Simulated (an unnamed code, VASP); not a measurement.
**One calculation of SnO2, two programs**

```
CELL_PARAMETERS angstrom
4.87600 0.00000 0.00000
0.00000 6.29528 0.00000
0.00000 0.00000 5.40035
ATOMIC_POSITIONS crystal
Sn 0.50000 0.66517 0.75000
Sn 0.00000 0.83483 0.25000
Sn 0.50000 0.33483 0.25000
Sn 0.00000 0.16517 0.75000
O 0.73012 0.60706 0.07817
O 0.23012 0.89294 0.92183
O 0.76988 0.89294 0.57817
O 0.26988 0.60706 0.42183
O 0.73012 0.39294 0.57817
O 0.23012 0.10706 0.42183
O 0.76988 0.10706 0.07817
O 0.26988 0.39294 0.92183
```

Change from the starting cell: volume 13.814 Å^3 an atom, stretch along b over the lengths across it, relative to the relaxed cell 1.0620.

Alike in both runs: task single point; functional PBE; k mesh 6 × 6 × 6; occupations gaussian, width 0.05 eV; no spin polarisation.

```csv
,VASP,unnamed code
version,VASP 6.6.1,unnamed code
potentials or method,"VASP PAW PBE potentials, release 64 (Sn_d, O)","scalar-relativistic, plane waves, PAW"
plane-wave cutoff (eV),520,520
valence electrons in the cell,104,104
```

VASP gave:

| Quantity | Value |
| --- | --- |
| gap on the k mesh at the Fermi level (eV) | none |
| pressure (GPa) | -14.7 |
| traceless stress, the component that is largest in VASP (GPa) | -4.06 |
| rms of the force components (eV/Å) | 0.132 |

**Question.** Estimate the unnamed code's values.

**Answer.** gap on the k mesh at the Fermi level (eV): none; pressure (GPa): -15.1; traceless stress, the component that is largest in VASP (GPa): -3.99; rms of the force components (eV/Å): 0.139.

Atom by atom the forces differ by 0.009 eV/Å (rms over components). A gap of «none» marks a metal or a gap that the smearing closes. The functional is the same, so the differences come from potentials, cutoffs and numerics.

Cost of the runs:

|  | VASP | unnamed code |
| --- | --- | --- |
| wall time | not given | 11 s |
| run on | 1 core | 4 threads |
| processor | Intel Xeon 6975P-C (Granite Rapids) | Intel Xeon Platinum 8488C (Sapphire Rapids) |
| launch command | `mpirun -np 1 vasp_std > vasp.out` | `dft run input.yaml --threads 4 --pin off --max-ram 8192MiB --backend cpu --events-out ev --progress --plain --runs-dir out` |

Each run was timed once on a shared host, so it is rough. A time includes anything else that the run computed. The unnamed code was a development build.
